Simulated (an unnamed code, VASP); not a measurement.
## NaCdBr3 in VASP and in the unnamed code

INCAR

```
PREC = Accurate
ENCUT = 520
EDIFF = 1E-6
ISMEAR = -1
SIGMA = 0.02
LREAL = False
LASPH = True
NELM = 60
ALGO = Normal
ISIF = 2
LWAVE = False
LCHARG = False
GGA = PE
NBANDS = 28
```

File KPOINTS:

```
regular mesh
0
Gamma
  6 6 6
```

POSCAR

```
NaCdBr3
1.0
    5.6826349377      0.0000000000      0.0000000000
    0.0000000000      5.6826349377      0.0000000000
    0.0000000000      0.0000000000      5.3407981518
Na Cd Br
1 1 3
Direct
    0.0000000000      0.0000000000      0.0000000000
    0.5000000000      0.5000000000      0.5000000000
    0.5000000000      0.5000000000      0.0000000000
    0.5000000000      0.0000000000      0.5000000000
    0.0000000000      0.5000000000      0.5000000000
```

Input for the unnamed code:

```yaml
crystal:
  lattice:
    - [5.6826349377, 0.0, 0.0]
    - [0.0, 5.6826349377, 0.0]
    - [0.0, 0.0, 5.3407981518]
  atoms:
    - { symbol: Na, position: [0.0, 0.0, 0.0] }
    - { symbol: Cd, position: [0.5, 0.5, 0.5] }
    - { symbol: Br, position: [0.5, 0.5, 0.0] }
    - { symbol: Br, position: [0.5, 0.0, 0.5] }
    - { symbol: Br, position: [0.0, 0.5, 0.5] }
kpoints:
  mp_grid: { grid: [6, 6, 6] }
  band_path:
    path: [[0.0, 0.0, 0.0], [0.0, 0.5, 0.0], [0.5, 0.5, 0.0], [0.5, 0.5, 0.5]]
    npoints: 1
hamiltonian:
  xc: pbe
scf:
  occupations: { method: fermi_dirac, width: 0.02 }
  n_extra_bands: 5
output:
  forces: true
  stress: true
  eigenvalues: true
```

Change from the starting cell: epitaxial_xy strain +4.0%.

Alike in both runs: task single point; functional PBE; k mesh 6 × 6 × 6; occupations fermi-dirac, width 0.02 eV; no spin polarisation.

```csv
,VASP,unnamed code
version,VASP 6.6.1,unnamed code
potentials or method,"VASP PAW PBE potentials, release 64 (Na_pv, Cd, Br)","plane waves, PAW"
plane-wave cutoff (eV),520,420
valence electrons in the cell,40,50
```

|  | VASP | unnamed code | unnamed code less VASP |
| --- | --- | --- | --- |
| pressure (GPa) | -0.4 | -0.5 | -0.11 |
| traceless stress, the component that is largest in VASP (GPa) | 1.30 | 1.25 | -0.048 |

VASP's potentials hold 40 valence electrons a cell and the unnamed code's 50, so a difference there can come from the potentials and not from the codes.

Cost of the runs:

|  | VASP | unnamed code |
| --- | --- | --- |
| wall time | not given | 7 s |
| run on | 1 core | 2 threads |
| processor | AMD EPYC 7571 | Arm Neoverse V1 |
| launch command | `mpirun -np 1 vasp_std > vasp.out` | `dft run input.yaml --threads 2 --pin off --max-ram 2211MiB --backend cpu --events-out ev --progress --plain --runs-dir out` |

Each run was timed once on a host shared with other jobs, which can slow it. A time includes anything else that the run computed. The unnamed code was a development build. These times show the scale of the cost.
